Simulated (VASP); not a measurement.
A run of VASP 6.6.1:

File INCAR:

```
SYSTEM = Li3Cd2Pb2
  PREC = Accurate
  ENCUT = 520
  EDIFF = 1E-7
  ISMEAR = 0
  SIGMA = 0.1
  LREAL = .False.
  LASPH = .True.
  NELM = 80
  ALGO = Fast
  ISIF = 2
  LWAVE = .False.
  LCHARG = .False.
  GGA = PE
  NBANDS = 40
```

The input KPOINTS:

```
regular mesh
0
Gamma
  6 6 8
  0 0 0
```

Contents of POSCAR:

```
Li3Cd2Pb2
1.0
    3.6628415841     -4.9483084102     -0.1118023875
    3.6628415841      4.9483084102     -0.1118023875
   -3.6033742247      0.0000000000      4.8811752324
Li Cd Pb
3 2 2
Direct
    0.0000000000      0.5000000000      0.5000000000
    0.5000000000      0.0000000000      0.5000000000
    0.5000000000      0.5000000000      0.0000000000
    0.5000000000      0.5000000000      0.5000000000
    0.0000000000      0.0000000000      0.0000000000
    0.0000000000      0.5000000000      0.0000000000
    0.5000000000      0.0000000000      0.0000000000
```

Potentials or basis: VASP PAW PBE potentials, release 64 (Li_sv, Cd, Pb_d).

The run is started by

```sh
$ cat potpaw_PBE.64/Li_sv/POTCAR potpaw_PBE.64/Cd/POTCAR potpaw_PBE.64/Pb_d/POTCAR > POTCAR
$ mpirun -np 1 vasp_std > vasp.out
```

Hardware: 1 thread of AMD EPYC 9R45 96-Core Processor (Zen 5) (shared host).

Problem. Estimate the wall time of this run.

Solution. Run time: 22 min on 1 thread of AMD EPYC 9R45 96-Core Processor (Zen 5) (shared host), peak memory 0.67 GiB. Counts: scf iterations 36, k points 89.
